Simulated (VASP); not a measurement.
The system is ZnSnP2.

```
CELL_PARAMETERS angstrom
-2.82521 2.82521 5.66357
2.82521 -2.82521 5.66357
2.82521 2.82521 -5.66357
ATOMIC_POSITIONS crystal
Zn 0.75000 0.25000 0.50000
Zn 0.00000 0.00000 0.00000
Sn 0.25000 0.75000 0.50000
Sn 0.50000 0.50000 0.00000
P 0.37500 0.35326 0.47826
P 0.64674 0.12500 0.02174
P 0.10326 0.62500 0.97826
P 0.87500 0.89674 0.52174
```

Base run:

| Quantity | Value |
| --- | --- |
| Program | VASP 6.6.1 |
| Functional | PBE |
| Potentials or basis | VASP PAW PBE potentials, release 64 (Zn, Sn_d, P) |
| Cutoff | 500 eV |
| k mesh | 6 × 6 × 6 |
| Occupations | gaussian, width 0.01 eV |
| Spin | no spin polarisation |

Its results: band gap on the k mesh 0.84 eV; pressure 2.0 GPa; largest force 0.063 eV/Å.

Question: The run is repeated on the same cell with these changes: functional from PBE to r2SCAN; cutoff from 500 eV to 550 eV. What comes out?

Answer: Band gap on the k mesh 1.25 eV; pressure -0.1 GPa; largest force 0.018 eV/Å.

Caveats: spin-orbit coupling is left out, which moves the levels of the heavy elements; the PAW data sets were made with another functional, which shifts forces and pressure a little (at least some runs).

A k mesh can miss the band edges.

Wall times with 8 atoms in the input: PBE single point, 7.9 min; r2SCAN single point, 61 min. They ran on one MPI rank of virtual AMD Turin. Launch command: `mpirun -np 1 vasp_std > vasp.out`. This isn't a like-for-like benchmark. The hosts were shared, so the times are rough.
